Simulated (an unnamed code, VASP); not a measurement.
# Na3OsRu: VASP beside the unnamed code

Contents of INCAR:

```
SYSTEM = Na3OsRu
PREC = Accurate ; ENCUT = 600
EDIFF = 1E-6 ; ISMEAR = 0
SIGMA = 0.1 ; LREAL = .False.
LASPH = .True. ; NELM = 60
ALGO = Normal ; ISIF = 3
LWAVE = .False. ; LCHARG = .False.
GGA = PE ; IBRION = 2
NSW = 90 ; EDIFFG = -0.04
```

KPOINTS

```
regular mesh
0
Gamma
  4 4 4
  0 0 0
```

Contents of POSCAR:

```
Na3OsRu
1.0
    4.3961590800      0.0000000000      0.0000000000
    0.0000000000      4.3961590800      0.0000000000
    0.0000000000      0.0000000000      4.3961590800
Na Ru Os
3 1 1
Direct
    0.0000000000      0.5000000000      0.5000000000
    0.5000000000      0.0000000000      0.5000000000
    0.5000000000      0.5000000000      0.0000000000
    0.0000000000      0.0000000000      0.0000000000
    0.5000000000      0.5000000000      0.5000000000
```

Input for the unnamed code:

```yaml
crystal:
  lattice:
    - [4.39615908, 0.0, 0.0]
    - [0.0, 4.39615908, 0.0]
    - [0.0, 0.0, 4.39615908]
  atoms:
    - { symbol: Na, position: [0.0, 0.5, 0.5] }
    - { symbol: Na, position: [0.5, 0.0, 0.5] }
    - { symbol: Na, position: [0.5, 0.5, 0.0] }
    - { symbol: Ru, position: [0.0, 0.0, 0.0] }
    - { symbol: Os, position: [0.5, 0.5, 0.5] }
basis:
  ecutwfc: 420
kpoints:
  mp_grid: { grid: [4, 4, 4] }
hamiltonian:
  xc: pbe
scf:
  occupations: { method: gaussian, width: 0.1 }
  lower_state_search: "off"
output:
  forces: true
  stress: true
  eigenvalues: true
relax:
  adjacent_minimum: "off"
  f_tol: 0.04
  max_steps: 70
  cell: { stress_tol: 0.4 }
```

Change from the starting cell: species swapped into the Mn3IrN type (Pm-3m, No. 221).

Alike in both runs: task relaxation of cell and atoms; functional PBE; k mesh 4 × 4 × 4; occupations gaussian, width 0.1 eV; no spin polarisation.

|  | VASP | unnamed code |
| --- | --- | --- |
| version | VASP 6.6.1 | unnamed code |
| potentials or method | VASP PAW PBE potentials, release 64 (Na_pv, Ru_pv, Os), cutoff 600 eV | scalar-relativistic, plane waves, PAW |
| valence electrons in the cell | 43 | 59 |

VASP gave:

```
gap on the k mesh at the Fermi level, each at its own relaxed structure (eV) : none
relaxed volume (Å³/atom)                                                     : 30.07
relaxed length of the cell vector where the two differ most in proportion (Å)              : 5.317
```

Problem. Which values does the unnamed code return?

Solution. gap on the k mesh at the Fermi level, each at its own relaxed structure (eV): none; relaxed volume (Å³/atom): 29.87; relaxed length of the cell vector where the two differ most in proportion (Å): 5.305.

A gap of «none» marks a metal or a gap that the smearing closes. VASP's potentials hold 43 valence electrons a cell and the unnamed code's 59, so a difference there can come from the potentials and not from the codes.

Neither program's run includes spin-orbit coupling. Noted on VASP's run: the volume moved by over 15 %.

Run times:

- unnamed code: 20 s of wall time on 1 thread of an Arm Neoverse V2, started by `dft run input.yaml --threads 1 --pin off --max-ram 2048MiB --backend cpu --events-out ev --progress --plain --runs-dir out`.

Each run was timed once on a host shared with other jobs, which can slow it. The unnamed code's time covers its whole relaxation, of 9 steps. The unnamed code was a development build. These times show the scale of the cost.
